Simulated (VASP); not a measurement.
# HfS2 (r.ap) in VASP: single point with PBE

Aim: the single point of HfS2 (r.ap) with PBE.

Everything below comes from runs of VASP 6.6.1. Logs are shortened: lines on timing, memory, paths and dates and some standing lists are left out, and cuts for length are marked.

### Step 1. The cell of the first run

The cell holds a slab with vacuum, 3 atoms: a = 3.595 Å, b = 3.595 Å, c = 22.480 Å, α = 90.00°, β = 90.00°, γ = 120.00°.

### Step 2. Single point, PBE

INCAR

```
PREC = Accurate ; ENCUT = 400
EDIFF = 1E-6 ; ISMEAR = 0
SIGMA = 0.04 ; LREAL = F
LASPH = T ; NELM = 120
ALGO = Normal ; ISIF = 2
LWAVE = F ; LCHARG = F
LDIPOL = T ; IDIPOL = 3
DIPOL = 0.5 0.5 0.403 ; GGA = PE
NBANDS = 18 ; GGA_COMPAT = F
NELMDL = -8
```

KPOINTS

```
Automatic mesh
0
Gamma
  12 12 1
```

POSCAR

```
HfS2
1.0
    3.5953302845      0.0000000000      0.0000000000
   -1.7976651423      3.1136473614      0.0000000000
    0.0000000000      0.0000000000     22.4800000000
S Hf
2 1
Direct
    0.3333333333      0.6666666667      0.3374443132
    0.6666666667      0.3333333333      0.4679779767
    0.0000000000      0.0000000000      0.4025442473
```

Potentials or basis: VASP PAW PBE potentials, release 64 (S, Hf_pv).

Launch:

```bash
$ cat potpaw_PBE.64/S/POTCAR potpaw_PBE.64/Hf_pv/POTCAR > POTCAR
$ mpirun -np 1 vasp_std > vasp.out
```

OUTCAR:

```text
PREC = Accurate
   ENCUT = 400
   EDIFF = 1E-6
   ISMEAR = 0
   LREAL = F
   LASPH = T
   NELM = 120
   ISIF = 2
   GGA = PE
   NELMDL = -8

 ion  position               nearest neighbor table
   1  0.333  0.667  0.337-   3 2.54   3 2.54   3 2.54
   2  0.667  0.333  0.468-   3 2.54   3 2.54   3 2.54
   3  0.000  0.000  0.403-   1 2.54   1 2.54   1 2.54   2 2.54   2 2.54   2 2.54

  LATTYP: Found a hexagonal cell.
 ALAT       =     3.5953302845
 C/A-ratio  =     6.2525549035

  Lattice vectors:

 A1 = (   3.5953302845,   0.0000000000,   0.0000000000)
 A2 = (  -1.7976651423,   3.1136473614,   0.0000000000)
 A3 = (   0.0000000000,   0.0000000000,  22.4800000000)

Analysis of symmetry for initial positions (statically):
=====================================================================
 Subroutine PRICEL returns:
 Original cell was already a primitive cell.

 Routine SETGRP: Setting up the symmetry group for a
 hexagonal supercell.

 Subroutine GETGRP returns: Found  6 space group operations
 (whereof  6 operations were pure point group operations)
 out of a pool of 24 trial point group operations.

The static configuration has the point symmetry C_3v.

Analysis of symmetry for dynamics (positions and initial velocities):
=====================================================================
 Subroutine PRICEL returns:
 Original cell was already a primitive cell.

 Routine SETGRP: Setting up the symmetry group for a
 hexagonal supercell.

 Subroutine GETGRP returns: Found  6 space group operations
 (whereof  6 operations were pure point group operations)
 out of a pool of 24 trial point group operations.

The dynamic configuration has the point symmetry C_3v.

 Subroutine INISYM returns: Found  6 space group operations
 (whereof  6 operations are pure point group operations),
 and found     1 'primitive' translations

----------------------------------------------------------------------------------------

                                     Primitive cell

  volume of cell :     251.6544

  direct lattice vectors                    reciprocal lattice vectors
     3.595330285  0.000000000  0.000000000     0.278138563  0.160583374  0.000000000
    -1.797665142  3.113647361  0.000000000     0.000000000  0.321166749  0.000000000
     0.000000000  0.000000000 22.480000000     0.000000000  0.000000000  0.044483986

  length of vectors
     3.595330285  3.595330285 22.480000000     0.321166749  0.321166749  0.044483986

  position of ions in fractional coordinates (direct lattice)
     0.333333333  0.666666667  0.337444313
     0.666666667  0.333333333  0.467977977
     0.000000000  0.000000000  0.402544247

  ion indices of the primitive-cell ions
   primitive index   ion index
                 1           1
                 2           2
                 3           3

----------------------------------------------------------------------------------------

 KPOINTS: Automatic mesh

Automatic generation of k-mesh.
 Grid dimensions read from file:
 generate k-points for:   12   12    1

 Generating k-lattice:

  Cartesian coordinates                     Fractional coordinates (reciprocal lattice)
     0.023178214  0.013381948  0.000000000     0.083333333  0.000000000  0.000000000
     0.000000000  0.026763896  0.000000000     0.000000000  0.083333333  0.000000000
     0.000000000  0.000000000  0.044483986     0.000000000  0.000000000  1.000000000

  Length of vectors
     0.026763896  0.026763896  0.044483986

  Shift w.r.t. Gamma in fractional coordinates (k-lattice)
     0.000000000  0.000000000  0.000000000

 Subroutine IBZKPT returns following result:
 ===========================================

 Found     19 irreducible k-points:

 Following reciprocal coordinates:
            Coordinates               Weight
  0.000000  0.000000  0.000000      1.000000
  0.083333 -0.000000  0.000000      6.000000
  0.166667  0.000000  0.000000      6.000000
  0.250000  0.000000  0.000000      6.000000
  0.333333  0.000000  0.000000      6.000000
  0.416667 -0.000000  0.000000      6.000000
[... 11 lines left out ...]
  0.333333  0.250000  0.000000     12.000000
  0.333333  0.333333  0.000000      2.000000
   k-points           NKPTS =     19   k-points in BZ     NKDIM =     19   number of bands    NBANDS=     18
   number of dos      NEDOS =    301   number of ions     NIONS =      3
   total plane-waves  NPLWV =  86400
   dimension x,y,z NGX =    24 NGY =   24 NGZ =  150
   dimension x,y,z NGXF=    48 NGYF=   48 NGZF=  300
   ions per type =               2   1
   NGX,Y,Z   is equivalent  to a cutoff of  11.10, 11.10, 11.09 a.u.
   NGXF,Y,Z  is equivalent  to a cutoff of  22.19, 22.19, 22.19 a.u.
 SYSTEM =  unknown system
   PREC   = accura    normal or accurate (medium, high low for compatibility)
   ISTART =      0    job   : 0-new  1-cont  2-samecut
   ICHARG =      2    charge: 1-file 2-atom 10-const
   ISPIN  =      1    spin polarized calculation?
   LNONCOLLINEAR =      F non collinear calculations
   LSORBIT =      F    spin-orbit coupling
   LASPH  =      T    aspherical Exc in radial PAW
   ENCUT  =  400.0 eV  29.40 Ry    5.42 a.u.   5.86  5.86 36.66*2*pi/ulx,y,z
   NELM   =    120;   NELMIN=  2; NELMDL= -8     # of ELM steps
   EDIFF  = 0.1E-05   stopping-criterion for ELM
   LREAL  =      F    real-space projection
   EDIFFG = 0.1E-04   stopping-criterion for IOM
   NSW    =      0    number of steps for IOM
   IBRION =     -1    ionic relax: 0-MD 1-quasi-New 2-CG
   NFREE  =      0    steps in history (QN), initial steepest desc. (CG)
   ISIF   =      2    stress and relaxation
   ISYM   =      2    0-nonsym 1-usesym 2-fastsym
   POTIM  = 0.5000    time-step for ionic-motion
   TEBEG  =    0.0;   TEEND  =   0.0 temperature during run
   PSTRESS=    0.0 pullay stress
   NELECT =      22.0000    total number of electrons
   NUPDOWN=      -1.0000    fix difference up-down
   EMIN   =  10.00;   EMAX   =-10.00  energy-range for DOS
   EFERMI =   0.00;   METHOD = LEGACY
   ISMEAR =     0;   SIGMA  =   0.04  broadening in eV -4-tet -1-fermi 0-gaus
   EFERMI_NEDOS =   21; number of points for ismear=-14 and -15
   IALGO  =     38    algorithm
   IMIX   =      4    mixing-type and parameters
     AMIX     =   0.40;   BMIX     =  1.00
     AMIX_MAG =   1.60;   BMIX_MAG =  1.00
  volume/ion in A,a.u.               =      83.88       566.08
  Fermi-wavevector in a.u.,A,eV,Ry     =   0.726576  1.373029  7.182683  0.527912
  Thomas-Fermi vector in A             =   1.817583
   LORBIT       =      0    0 simple, 1 ext, 2 COOP (PROOUT), +10 PAW based schemes
   GGA     = PE    functional components
   LHFCALC =     F    Hartree Fock is set to
   AEXX    =    0.0000 exact exchange contribution
   IVDW    =     0    specifies the selected vdW correction
   LEPSILON=     F    determine dielectric tensor
   LRPA    =     F    only Hartree local field effects (RPA)
 non-spin polarized calculation
 Gauss-broadening in eV      SIGMA  =   0.04
  energy-cutoff  :      400.00
  volume of cell :      251.65
 maximum number of plane-waves:      4600
 NGX is ok and might be reduce to    24
   NGX = 11   NGY = 11   NGZ = 73

 dipolmoment           0.000000      0.000000     -0.000001 electrons x Angstroem

 number of electron      22.0000001 magnetization

 dipolmoment           0.000000      0.000000      0.001537 electrons x Angstroem

 Free energy of the ion-electron system (eV)
  ---------------------------------------------------
  ext. energy  EPLUGINS =         0.00000000
  ---------------------------------------------------
  free energy    TOTEN  =       -22.90980755 eV

  energy without entropy =      -22.90980755  energy(sigma->0) =      -22.90980755

 E-fermi :  -3.5647     XC(G=0):  -2.9925

 val. band max:       -3.7647007125   @ k =   0.0000   0.0000   0.0000
 cond. band min:      -2.6242194649   @ k =   0.5000   0.0000   0.0000
 fundamental gap:      1.1404812476
 Fermi energy:        -3.5647389040

 k-point     1 :       0.0000    0.0000    0.0000
  band No.  band energies     occupation
      1     -34.4179      2.00000
      2     -34.3041      2.00000
      3     -34.3041      2.00000
      4     -16.6832      2.00000
      5     -15.3011      2.00000
      6      -7.9773      2.00000
[... 10 lines left out ...]
     17       1.9062      0.00000
     18       2.1569      0.00000

 k-point     2 :       0.0833   -0.0000    0.0000
  band No.  band energies     occupation
      1     -34.4151      2.00000
      2     -34.3185      2.00000
      3     -34.3073      2.00000
      4     -16.6005      2.00000
      5     -15.3041      2.00000
      6      -7.8841      2.00000
[... 10 lines left out ...]
     17       1.8680      0.00000
     18       2.3233      0.00000

 k-point     3 :       0.1667    0.0000    0.0000
  band No.  band energies     occupation
      1     -34.4075      2.00000
      2     -34.3575      2.00000
      3     -34.3161      2.00000
      4     -16.3679      2.00000
      5     -15.3113      2.00000
      6      -7.6326      2.00000
[... 10 lines left out ...]
     17       2.3596      0.00000
     18       2.7349      0.00000

 k-point     4 :       0.2500    0.0000    0.0000
  band No.  band energies     occupation
      1     -34.4112      2.00000
      2     -34.3962      2.00000
      3     -34.3281      2.00000
      4     -16.0362      2.00000
      5     -15.3127      2.00000
      6      -7.4498      2.00000
[... 270 lines left out ...]
      4     -15.3099      2.00000
      5     -15.2777      2.00000
      6      -7.8012      2.00000
[... 10 lines left out ...]
     17       4.0788      0.00000
     18       4.3279      0.00000

 k-point    18 :       0.3333    0.2500    0.0000
  band No.  band energies     occupation
      1     -34.4757      2.00000
      2     -34.4149      2.00000
      3     -34.3721      2.00000
      4     -15.2849      2.00000
      5     -15.1451      2.00000
      6      -7.8829      2.00000
[... 10 lines left out ...]
     17       4.0745      0.00000
     18       4.5348      0.00000

 k-point    19 :       0.3333    0.3333    0.0000
  band No.  band energies     occupation
      1     -34.4498      2.00000
      2     -34.4494      2.00000
      3     -34.3708      2.00000
      4     -15.2019      2.00000
      5     -15.1724      2.00000
      6      -7.5495      2.00000
[... 10 lines left out ...]
     17       4.1461      0.00000
     18       5.3970      0.00000

------------------------ aborting loop because EDIFF is reached ----------------------------------------

 vacuum level on the upper side and lower side of the slab       (xc-potential included)        -0.125        -0.148

  FORCE on cell =-STRESS in cart. coord.  units (eV):
  Direction    XX          YY          ZZ          XY          YZ          ZX
  --------------------------------------------------------------------------------------
  -------------------------------------------------------------------------------------
  Total        0.9176206      0.9176206     -0.0511385     -0.0000000      0.0000000      0.0000000
  in kB        5.8421029      5.8421029     -0.3255774     -0.0000000      0.0000000      0.0000000
  external PRESSURE =       3.7862095 kB  Pullay stress =       0.0000000 kB

 VOLUME and BASIS-vectors are now :
 -----------------------------------------------------------------------------
  energy-cutoff  :      400.00
  volume of cell :      251.65
      direct lattice vectors                 reciprocal lattice vectors
     3.595330285  0.000000000  0.000000000     0.278138563  0.160583374  0.000000000
    -1.797665142  3.113647361  0.000000000     0.000000000  0.321166749  0.000000000
     0.000000000  0.000000000 22.480000000     0.000000000  0.000000000  0.044483986

 POSITION                                       TOTAL-FORCE (eV/Angst)
 -----------------------------------------------------------------------------------
     -0.00000      2.07576      7.58575         0.000000      0.000000     -0.025704
      1.79767      1.03788     10.52014        -0.000000      0.000000     -0.042714
      0.00000      0.00000      9.04919         0.000000      0.000000      0.068419
 -----------------------------------------------------------------------------------
    total drift:                                0.000000      0.000000     -0.000952

  FREE ENERGIE OF THE ION-ELECTRON SYSTEM (eV)
  ---------------------------------------------------
  free  energy   TOTEN  =       -22.9098075468 eV

  energy  without entropy=      -22.9098075468  energy(sigma->0) =      -22.90980755

 vacuum level on the upper side and lower side of the slab         2.406         2.381
```

It took 2.4 min on 1 thread of Intel Xeon 8259CL, shared host; peak memory 0.28 GiB.

What came out:

- Free energy: -22.9098 eV
- Largest force: 0.068 eV/Å
- Band gap on the k mesh: 1.14 eV, indirect (least direct gap 2.07 eV)

Forces in eV/Å, atoms in the order of the input:
```
S    0.000  0.000 -0.026
S    0.000  0.000 -0.043
Hf   0.000  0.000  0.068
```

Caveat: spin-orbit coupling is left out, which moves the levels of the heavy elements.
